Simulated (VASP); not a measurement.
Runs of VASP 6.6.1 on Ba2Al3C. The structure is that of space group P6/mmm (No. 191), or close to it. The cells are those of the table. 

| spin | cell | k mesh | cutoff (eV) | gap on the mesh (eV) | pressure (GPa) | moment (μB) |
| --- | --- | --- | --- | --- | --- | --- |
| collinear | a = 6.201, b = 6.201, c = 3.776 Å, angles 90.0, 90.0, 120.0°, 6 atoms | 3 × 3 × 6 | 660 | none | (a) | 0.00 |
| off | a = 5.394, b = 5.394, c = 6.744 Å, angles 90.0, 90.0, 120.0°, 6 atoms | 12 × 12 × 6 | 520 | none | 0.6 | - |
| off | a = 5.386, b = 5.386, c = 6.773 Å, angles 90.0, 90.0, 120.0°, 6 atoms | 6 × 6 × 4 | 660 | none | 0.6 | - |
| collinear | a = 6.148, b = 6.148, c = 3.847 Å, angles 90.0, 90.0, 120.0°, 6 atoms | 3 × 3 × 6 | 660 | none | 31.7 | 0.00 |
| off | a = 6.148, b = 6.148, c = 3.847 Å, angles 90.0, 90.0, 120.0°, 6 atoms | 3 × 3 × 6 | 660 | none | 31.8 | - |

Alike in all rows: task single point; level r2SCAN; potentials or basis VASP PAW PBE potentials, release 64 (Ba_sv, Al, C); smearing gaussian 0.1 eV.

Problem. Fill in the values left out.

Solution. (a) 32.8.

Caveats: some runs use coarse meshes; the PAW data sets were made with another functional, which shifts forces and pressure a little; spin-orbit coupling is left out, which moves the levels of the heavy elements.

A k mesh can miss the band edges, and the runs leave out spin-orbit coupling on Ba.

A gap of «none» marks levels without a gap at the run's occupations.

Run times: 5 timed runs behind this (r2SCAN single point; inputs of 6 atoms) took 4 to 15 min of wall time each (median 11 min), on one MPI rank of Intel Xeon 6975P-C (Granite Rapids) or Intel Xeon 8259CL. Launch command: `mpirun -np 1 vasp_std > vasp.out`. The hosts were shared with other jobs, which can slow a run.
